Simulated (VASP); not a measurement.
HfN (HfN (110), 3 layers): single point with PBE+U

HfN (HfN (110), 3 layers), a slab with vacuum:

```
Hf N
1.0
     3.21572    0.00000    0.00000
     0.00000    4.54772    0.00000
     0.00000    0.00000   19.21570
Hf N
3 3
Cartesian
  0.0000 1.1369 8.0000
  1.6079 3.4108 9.6078
  0.0000 1.1369 11.2157
  0.0000 3.4108 8.0000
  1.6079 1.1369 9.6078
  0.0000 3.4108 11.2157
```

```json
{"Program": "VASP 6.6.1", "Task": "single point", "Functional": "PBE", "Potentials or basis": "VASP PAW PBE potentials, release 64 (Hf_pv, N)", "Cutoff": "520 eV", "k mesh": "9 × 7 × 1", "Occupations": "fermi-dirac, width 0.02 eV", "Spin": "no spin polarisation", "Hubbard terms": "Hf d U = 6.0 eV"}
```

```yaml
Largest_force: 1.437 eV/Å
```

Forces in eV/Å, atoms in the order of the input:
```
Hf   0.000  0.000 -1.437
Hf   0.000  0.000  0.000
Hf   0.000  0.000  1.437
N    0.000  0.000  0.642
N    0.000  0.000  0.000
N    0.000  0.000 -0.642
```

Levels at points of the mesh, in eV from the Fermi level:
```tsv
k point	band 21	band 22	band 23	band 24	band 25	band 26
(0.00, 0.00, 0.00)	-1.64	-1.13	-0.67	0.57	1.47	1.69
```

Eigenvalues of the final occupation matrices:
```tsv
site	spin	trace	eigenvalues
site 1 d	1	0.66	0.10 0.11 0.12 0.13 0.20
site 1 d	2	0.66	0.10 0.11 0.12 0.13 0.20
site 2 d	1	0.70	0.08 0.10 0.12 0.18 0.22
site 2 d	2	0.70	0.08 0.10 0.12 0.18 0.22
site 3 d	1	0.66	0.10 0.11 0.12 0.13 0.20
site 3 d	2	0.66	0.10 0.11 0.12 0.13 0.20
```

It took 8.9 min on 1 thread of AMD EPYC 7R13, on a shared host, peak memory 0.4 GiB.

Caveat: spin-orbit coupling is left out, which moves the levels of the heavy elements; U without spin polarisation on a metal has little footing.
